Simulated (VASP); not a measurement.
# Nb8H (I-4m2) in VASP: relaxation of cell and atoms with PBE

Aim: the relaxation of cell and atoms of Nb8H with PBE.

Program: VASP 6.6.1. These are calculated values, not measurements. Logs are shortened: lines on timing, memory, paths and dates and some standing lists are left out, and cuts for length are marked.

## (1) The cell of the first run

It takes space group I-4m2 (No. 119, tetragonal). The conventional cell has a = 5.546 Å, b = 5.546 Å, c = 9.841 Å, α = 90.00°, β = 90.00°, γ = 90.00°. Within 2.5 Å of Nb (site symmetry m) lie 1 H at 1.90 Å. Nb (site symmetry m) has 12 Nb at 2.76 to 3.16 Å and 2 H at 3.34 Å within 3.6 Å. Within 2.5 Å of H (site symmetry -4m2) lie 4 Nb at 1.90 Å.

## (2) Relaxation of cell and atoms, PBE

INCAR

```
SYSTEM = Nb8H
PREC = Accurate
ENCUT = 600
EDIFF = 1E-6
ISMEAR = 0
SIGMA = 0.1
LREAL = .False.
LASPH = .True.
NELM = 80
ALGO = Normal
ISIF = 3
LWAVE = .False.
LCHARG = .False.
GGA = PE
IBRION = 2
NSW = 90
EDIFFG = -0.025
```

KPOINTS

```
Automatic mesh
0
Gamma
  6 6 6
  0 0 0
```

POSCAR

```
Nb8H
1.0
    0.0000000000      3.9216517340      3.9216517340
    4.9202623598      0.0000000000      3.9216517340
    4.9202623598      3.9216517340      0.0000000000
Nb H
8 1
Direct
   -0.0123290624      0.0069155660      0.0069155660
   -0.0134013575      0.0079878612      0.5188148539
   -0.0134013575      0.5188148539      0.0079878612
   -0.0107775943      0.5097162400      0.5097162400
    0.4984979304      0.0069155660      0.0069155660
    0.4893993165      0.0095393292      0.5116620379
    0.4893993165      0.5116620379      0.0095393292
    0.4913451144      0.5097162400      0.5097162400
    0.1148415382      0.1351584618      0.1351584618
```

Potentials or basis: VASP PAW PBE potentials, release 64 (Nb_sv, H).

Command:

```
cat potpaw_PBE.64/Nb_sv/POTCAR potpaw_PBE.64/H/POTCAR > POTCAR
mpirun -np 1 vasp_std > vasp.out
```

OUTCAR:

```text
SYSTEM = Nb8H
   PREC = Accurate
   ENCUT = 600
   EDIFF = 1E-6
   ISMEAR = 0
   LREAL = .False.
   LASPH = .True.
   NELM = 80
   ISIF = 3
   GGA = PE
   IBRION = 2
   NSW = 90
   EDIFFG = -0.025

 ion  position               nearest neighbor table
   1  0.988  0.007  0.007-   9 1.90   5 2.71   4 2.77   4 2.77   5 2.83
   2  0.987  0.008  0.519-   9 1.90   3 2.71   6 2.77   6 2.77   3 2.83
   3  0.987  0.519  0.008-   9 1.90   2 2.71   7 2.77   7 2.77   2 2.83
   4  0.989  0.510  0.510-   8 2.76   1 2.77   1 2.77   8 2.78
   5  0.498  0.007  0.007-   9 1.90   1 2.71   8 2.77   8 2.77   1 2.83
   6  0.489  0.010  0.512-   7 2.76   2 2.77   2 2.77   7 2.78
   7  0.489  0.512  0.010-   6 2.76   3 2.77   3 2.77   6 2.78
   8  0.491  0.510  0.510-   4 2.76   5 2.77   5 2.77   4 2.78
   9  0.115  0.135  0.135-   2 1.90   3 1.90   1 1.90   5 1.90

  LATTYP: Found a body centered tetragonal cell.
 ALAT       =     5.5460530691
 C/A-ratio  =     1.7743293468

  Lattice vectors:

 A1 = (   4.9202623598,   0.0000000000,   3.9216517340)
 A2 = (   4.9202623598,   0.0000000000,  -3.9216517340)
 A3 = (  -4.9202623598,   3.9216517340,   0.0000000000)

Analysis of symmetry for initial positions (statically):
=====================================================================
 Subroutine PRICEL returns:
 Original cell was already a primitive cell.

 Routine SETGRP: Setting up the symmetry group for a
 body centered tetragonal supercell.

 Subroutine GETGRP returns: Found  8 space group operations
 (whereof  2 operations were pure point group operations)
 out of a pool of 16 trial point group operations.

The static configuration has the point symmetry C_1h.
 The point group associated with its full space group is D_2d.

Analysis of symmetry for dynamics (positions and initial velocities):
=====================================================================
 Subroutine PRICEL returns:
 Original cell was already a primitive cell.

 Routine SETGRP: Setting up the symmetry group for a
 body centered tetragonal supercell.

 Subroutine GETGRP returns: Found  8 space group operations
 (whereof  2 operations were pure point group operations)
 out of a pool of 16 trial point group operations.

The dynamic configuration has the point symmetry C_1h.
 The point group associated with its full space group is D_2d.

 Subroutine INISYM returns: Found  8 space group operations
 (whereof  2 operations are pure point group operations),
 and found     1 'primitive' translations

----------------------------------------------------------------------------------------

                                     Primitive cell

  volume of cell :     151.3409

  direct lattice vectors                    reciprocal lattice vectors
     0.000000000  3.921651734  3.921651734    -0.101620597  0.127497298  0.127497298
     4.920262360  0.000000000  3.921651734     0.101620597 -0.127497298  0.127497298
     4.920262360  3.921651734  0.000000000     0.101620597  0.127497298 -0.127497298

  length of vectors
     5.546053069  6.291926097  6.291926097     0.206973109  0.206973109  0.206973109

  position of ions in fractional coordinates (direct lattice)
     0.987670938  0.006915566  0.006915566
     0.986598642  0.007987861  0.518814854
     0.986598642  0.518814854  0.007987861
     0.989222406  0.509716240  0.509716240
     0.498497930  0.006915566  0.006915566
     0.489399316  0.009539329  0.511662038
     0.489399316  0.511662038  0.009539329
     0.491345114  0.509716240  0.509716240
     0.114841538  0.135158462  0.135158462

  ion indices of the primitive-cell ions
   primitive index   ion index
                 1           1
                 2           2
                 3           3
                 4           4
                 5           5
                 6           6
                 7           7
                 8           8
                 9           9

----------------------------------------------------------------------------------------

 KPOINTS: Automatic mesh

Automatic generation of k-mesh.
 Grid dimensions read from file:
 generate k-points for:    6    6    6

 Generating k-lattice:

  Cartesian coordinates                     Fractional coordinates (reciprocal lattice)
    -0.016936766  0.021249550  0.021249550     0.166666667  0.000000000  0.000000000
     0.016936766 -0.021249550  0.021249550     0.000000000  0.166666667 -0.000000000
     0.016936766  0.021249550 -0.021249550     0.000000000 -0.000000000  0.166666667

  Length of vectors
     0.034495518  0.034495518  0.034495518

  Shift w.r.t. Gamma in fractional coordinates (k-lattice)
     0.000000000  0.000000000  0.000000000

 Subroutine IBZKPT returns following result:
 ===========================================

 Found     30 irreducible k-points:

 Following reciprocal coordinates:
            Coordinates               Weight
  0.000000  0.000000  0.000000      1.000000
  0.166667  0.000000  0.000000      8.000000
  0.333333  0.000000  0.000000      8.000000
  0.500000  0.000000  0.000000      4.000000
  0.166667  0.166667  0.000000      4.000000
  0.333333  0.166667  0.000000     16.000000
[... 16 lines left out ...]
 -0.333333  0.500000  0.166667      4.000000
  0.333333 -0.333333  0.166667      8.000000
 [... further k-points ...]
   k-points           NKPTS =     30   k-points in BZ     NKDIM =     30   number of bands    NBANDS=     63
   number of dos      NEDOS =    301   number of ions     NIONS =      9
   total plane-waves  NPLWV = 120000
   dimension x,y,z NGX =    48 NGY =   50 NGZ =   50
   dimension x,y,z NGXF=    96 NGYF=  100 NGZF=  100
   ions per type =               8   1
   NGX,Y,Z   is equivalent  to a cutoff of  14.39, 13.21, 13.21 a.u.
   NGXF,Y,Z  is equivalent  to a cutoff of  28.78, 26.42, 26.42 a.u.
 SYSTEM =  Nb8H
   PREC   = accura    normal or accurate (medium, high low for compatibility)
   ISTART =      0    job   : 0-new  1-cont  2-samecut
   ICHARG =      2    charge: 1-file 2-atom 10-const
   ISPIN  =      1    spin polarized calculation?
   LNONCOLLINEAR =      F non collinear calculations
   LSORBIT =      F    spin-orbit coupling
   LASPH  =      T    aspherical Exc in radial PAW
   ENCUT  =  600.0 eV  44.10 Ry    6.64 a.u.  11.08 12.57 12.57*2*pi/ulx,y,z
   NELM   =     80;   NELMIN=  2; NELMDL= -5     # of ELM steps
   EDIFF  = 0.1E-05   stopping-criterion for ELM
   LREAL  =      F    real-space projection
   EDIFFG = -.3E-01   stopping-criterion for IOM
   NSW    =     90    number of steps for IOM
   IBRION =      2    ionic relax: 0-MD 1-quasi-New 2-CG
   NFREE  =      1    steps in history (QN), initial steepest desc. (CG)
   ISIF   =      3    stress and relaxation
   ISYM   =      2    0-nonsym 1-usesym 2-fastsym
   POTIM  = 0.5000    time-step for ionic-motion
   TEBEG  =    0.0;   TEEND  =   0.0 temperature during run
   PSTRESS=    0.0 pullay stress
   NELECT =     105.0000    total number of electrons
   NUPDOWN=      -1.0000    fix difference up-down
   EMIN   =  10.00;   EMAX   =-10.00  energy-range for DOS
   EFERMI =   0.00;   METHOD = LEGACY
   ISMEAR =     0;   SIGMA  =   0.10  broadening in eV -4-tet -1-fermi 0-gaus
   EFERMI_NEDOS =   21; number of points for ismear=-14 and -15
   IALGO  =     38    algorithm
   IMIX   =      4    mixing-type and parameters
     AMIX     =   0.40;   BMIX     =  1.00
     AMIX_MAG =   1.60;   BMIX_MAG =  1.00
  volume/ion in A,a.u.               =      16.82       113.48
  Fermi-wavevector in a.u.,A,eV,Ry     =   1.449281  2.738743 28.577873  2.100414
  Thomas-Fermi vector in A             =   2.567025
   LORBIT       =      0    0 simple, 1 ext, 2 COOP (PROOUT), +10 PAW based schemes
   GGA     = PE    functional components
   LHFCALC =     F    Hartree Fock is set to
   AEXX    =    0.0000 exact exchange contribution
   IVDW    =     0    specifies the selected vdW correction
   LEPSILON=     F    determine dielectric tensor
   LRPA    =     F    only Hartree local field effects (RPA)
 conjugate gradient relaxation of ions
 non-spin polarized calculation
 Gauss-broadening in eV      SIGMA  =   0.10
  energy-cutoff  :      600.00
  volume of cell :      151.34
 maximum number of plane-waves:      5078
 NGX is ok and might be reduce to    48

--------------------------------------- Ionic step        1  -------------------------------------------

 number of electron     105.0000003 magnetization

 Free energy of the ion-electron system (eV)
  ---------------------------------------------------
  ext. energy  EPLUGINS =         0.00000000
  ---------------------------------------------------
  free energy    TOTEN  =       -84.19000097 eV

  energy without entropy =      -84.13319611  energy(sigma->0) =      -84.16159854

------------------------ aborting loop because EDIFF is reached ----------------------------------------

  FORCE on cell =-STRESS in cart. coord.  units (eV):
  Direction    XX          YY          ZZ          XY          YZ          ZX
  --------------------------------------------------------------------------------------
  -------------------------------------------------------------------------------------
  Total        0.5141852     -0.1485665     -0.1485665      0.0000000      0.0000000      0.0000000
  in kB        5.4434455     -1.5728057     -1.5728057      0.0000000      0.0000000      0.0000000
  external PRESSURE =       0.7659447 kB  Pullay stress =       0.0000000 kB
[... 114 lines left out ...]
  energy  without entropy=      -84.1342553111  energy(sigma->0) =      -84.16280503

--------------------------------------- Ionic step        4  -------------------------------------------

 number of electron     105.0000002 magnetization

 Free energy of the ion-electron system (eV)
  ---------------------------------------------------
  ext. energy  EPLUGINS =         0.00000000
  ---------------------------------------------------
  free energy    TOTEN  =       -84.19143133 eV

  energy without entropy =      -84.13426579  energy(sigma->0) =      -84.16284856

 E-fermi :  10.8003     XC(G=0): -12.2992

 val. band max:       10.7950481937   @ k =  -0.1667   0.1667   0.1667
 cond. band min:      10.8050932723   @ k =   0.3333   0.0000   0.0000
 fundamental gap:      0.0100450786
 Fermi energy:        10.8002955532

 k-point     1 :       0.0000    0.0000    0.0000
  band No.  band energies     occupation
      1     -43.8521      2.00000
      2     -43.7159      2.00000
      3     -43.6346      2.00000
      4     -43.6306      2.00000
      5     -43.6305      2.00000
      6     -43.6305      2.00000
[... 1573 lines left out ...]
     62      12.8147      0.00000
     63      12.9228      0.00000

 [... further k-points ...]
[... 5 lines left out ...]
  --------------------------------------------------------------------------------------
  -------------------------------------------------------------------------------------
  Total        0.0924712      0.1257790      0.1257790     -0.0000000      0.0000000      0.0000000
  in kB        0.9791719      1.3318659      1.3318659     -0.0000000      0.0000000      0.0000000
  external PRESSURE =       1.2143012 kB  Pullay stress =       0.0000000 kB
[... 24 lines left out ...]
  FREE ENERGIE OF THE ION-ELECTRON SYSTEM (eV)
  ---------------------------------------------------
  free  energy   TOTEN  =       -84.1914313312 eV

  energy  without entropy=      -84.1342657948  energy(sigma->0) =      -84.16284856

 reached required accuracy - stopping structural energy minimisation
```

Run time: 38 min. Hardware: 1 thread of Intel Xeon 8259CL, shared host; peak memory 0.52 GiB.

What came out:

- Free energy: -84.1914 eV
- Relaxed volume: 16.81 Å³/atom
- Relaxed cell: a = 5.538 Å, b = 6.299 Å, c = 6.299 Å, α = 52.16°, β = 63.92°, γ = 63.92°
- Space group after relaxing (to 0.1 Å): I-4m2 (No. 119)
- Energy gained by relaxing: 0.2 meV/atom
- Ionic steps: 4
- Pressure after relaxing: 0.1 GPa
- Largest force after relaxing: 0.006 eV/Å
- Band gap on the k mesh: zero (an odd number of electrons rules out a gap without spin polarisation)

Forces in eV/Å, atoms in the order of the input:
```
Nb   0.001  0.002  0.002
Nb  -0.001 -0.002  0.002
Nb  -0.001  0.002 -0.002
Nb   0.003  0.004  0.004
Nb   0.001 -0.002 -0.002
Nb  -0.003 -0.004  0.004
Nb  -0.003  0.004 -0.004
Nb   0.003 -0.004 -0.004
H    0.000  0.000  0.000
```

The path:
```csv
step,energy change (eV),largest force (eV/Å),pressure (GPa),volume (Å³)
1,0.0000,0.0770,0.08,151.34
2,-0.0013,0.0343,-0.11,151.52
3,-0.0014,0.0304,-0.10,151.50
4,-0.0014,0.0064,0.12,151.31
```

Final structure:
```
Nb H
1.0
     0.00000    3.91605    3.91605
     4.93325    0.00000    3.91605
     4.93325    3.91605    0.00000
Nb H
8 1
Cartesian
  0.0643 3.8947 3.8947
  2.6027 5.8954 3.8947
  2.6027 3.8947 5.8954
  5.0289 5.8689 5.8689
  0.0643 1.9794 1.9794
  2.5715 3.9212 1.9529
  2.5715 1.9529 3.9212
  5.0289 3.9212 3.9212
  1.3335 0.9790 0.9790
```
